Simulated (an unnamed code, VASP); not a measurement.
## Two plane-wave programs on BN

INCAR

```
SYSTEM = BN
ALGO = Normal
EDIFF = 1E-7
ENCUT = 520
GGA = CA
ISIF = 2
ISMEAR = 0
LASPH = .True.
LCHARG = .False.
LREAL = .False.
LWAVE = .False.
NBANDS = 16
NELM = 80
PREC = Accurate
SIGMA = 0.05
```

The input KPOINTS:

```
k-points
0
Gamma
  12 12 4
  0 0 0
```

File POSCAR:

```
BN
1.0
    2.5754440236      0.0000000000      0.0000000000
   -1.2877220118      2.2303999504      0.0000000000
    0.0000000000      0.0000000000      6.0406024751
B N
2 2
Direct
    0.3333333333      0.6666666667      0.2500000000
    0.6666666667      0.3333333333      0.7500000000
    0.3333333333      0.6666666667      0.7500000000
    0.6666666667      0.3333333333      0.2500000000
```

Input for the unnamed code:

```yaml
crystal:
  lattice:
    - [2.5754440236, 0.0, 0.0]
    - [-1.2877220118, 2.2303999504, 0.0]
    - [0.0, 0.0, 6.0406024751]
  atoms:
    - { symbol: B, position: [0.3333333333, 0.6666666667, 0.25] }
    - { symbol: B, position: [0.6666666667, 0.3333333333, 0.75] }
    - { symbol: "N", position: [0.3333333333, 0.6666666667, 0.75] }
    - { symbol: "N", position: [0.6666666667, 0.3333333333, 0.25] }
basis:
  ecutwfc: 520.0
kpoints:
  mp_grid: { grid: [12, 12, 4] }
hamiltonian:
  xc: lda
  pseudopotentials: { kind: paw, paw: { folder: soft_1 } }
scf:
  occupations: { method: gaussian, width: 0.05 }
output:
  forces: true
  stress: true
  eigenvalues: true
```

Change from the starting cell: mode 4 frozen in at +0.000 Å, strain +e along z and -e/2 along x and y -0.0700.

Alike in both runs: task single point; functional LDA; k mesh 12 × 12 × 4; occupations gaussian, width 0.05 eV; no spin polarisation.

|  | VASP | unnamed code |
| --- | --- | --- |
| version | VASP 6.6.1 | unnamed code |
| potentials or method | VASP PAW LDA potentials, release 64 (B, N), cutoff 520 eV | scalar-relativistic, plane waves, PAW |
| valence electrons in the cell | 16 | 16 |

The unnamed code gave:

| Property | Result |
| --- | --- |
| gap on the k mesh at the Fermi level (eV) | 3.80 |
| least direct gap on the mesh (eV) | 4.03 |
| pressure (GPa) | -23.0 |
| traceless stress, the component that is largest in VASP (GPa) | 25.45 |

Question: Estimate VASP's values.

Answer: gap on the k mesh at the Fermi level (eV): 3.79; least direct gap on the mesh (eV): 4.02; pressure (GPa): -22.4; traceless stress, the component that is largest in VASP (GPa): 24.75.

LDA's correlation is that of Perdew and Zunger in VASP and of Perdew and Wang (1992) in the unnamed code.

How long it took:

- unnamed code: 4 s of wall time on 1 thread of an Arm Neoverse N1, started by `dft run input.yaml --threads 1 --pin off --max-ram 2048MiB --backend cpu --events-out ev --progress --plain --runs-dir out`.

Each run was timed once on a shared host, so it is rough. A time includes anything else that the run computed. The unnamed code was a development build. These times show the scale of the cost.
